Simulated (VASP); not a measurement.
Input of a VASP 6.6.1 run:

Contents of INCAR:

```
SYSTEM = CsCl
PREC = Accurate
ENCUT = 500
EDIFF = 1E-8
ISMEAR = 0
SIGMA = 0.01
LREAL = .FALSE.
LASPH = .TRUE.
NELM = 120
ALGO = Normal
ISIF = 3
LWAVE = .FALSE.
LCHARG = .FALSE.
GGA = CA
NBANDS = 15
IBRION = 6
NFREE = 2
POTIM = 0.015
NSW = 1
GGA_COMPAT = .FALSE.
```

KPOINTS

```
regular mesh
0
G
  6 6 6
  0 0 0
```

Contents of POSCAR:

```
CsCl
1.0
    3.7881794895      0.0000000000      0.0000000000
    0.0000000000      3.7881794895      0.0000000000
    0.0000000000      0.0000000000      3.7881794895
Cs Cl
1 1
Direct
    0.0000000000      0.0000000000      0.0000000000
    0.5000000000      0.5000000000      0.5000000000
```

Potentials or basis: VASP PAW LDA potentials, release 64 (Cs_sv, Cl).

Launch:

```bash
$ cat potpaw_LDA.64/Cs_sv/POTCAR potpaw_LDA.64/Cl/POTCAR > POTCAR
$ mpirun -np 1 vasp_std > vasp.out
```

Question: What does it give for the elastic constants C11, C12, C44?

Answer: 72, 39, 32 GPa.

Question: Estimate the Voigt bulk modulus.

Answer: 50 GPa.

Question: Predict the highest phonon frequency at Γ, LO-TO splitting left out.

Answer: 159 cm⁻¹.

Elastic tensor in Voigt notation (GPa, in the Cartesian axes of the cell as first typed):
```
72 39 39  0  0  0
39 72 39  0  0  0
39 39 72  0  0  0
 0  0  0 32  0  0
 0  0  0  0 32  0
 0  0  0  0  0 32
```

Pressure term: the cell is under a pressure of 5.2 GPa, the mean of the first three numbers on the first "in kB" line of OUTCAR. With IBRION = 6, VASP's tables follow a convention in which the nine constants of the upper-left block (C11, C12, …, C33) lack the cell's pressure, while stability, moduli and sound speeds follow from the slopes of stress against strain, which include it. So 5.2 GPa was added to those nine, and the others, such as C44, are unchanged. That makes C11 72 GPa in place of 67, and the Voigt bulk modulus 50 GPa in place of 45.

Caveat: the cell is under stress, which shifts elastic constants.

A run of the LDA elastic-constant calculation behind this (2 atoms in its input) took 3.1 min of wall time on one MPI rank of Intel Xeon 6975P-C (Granite Rapids). The host was shared, so the time is rough.
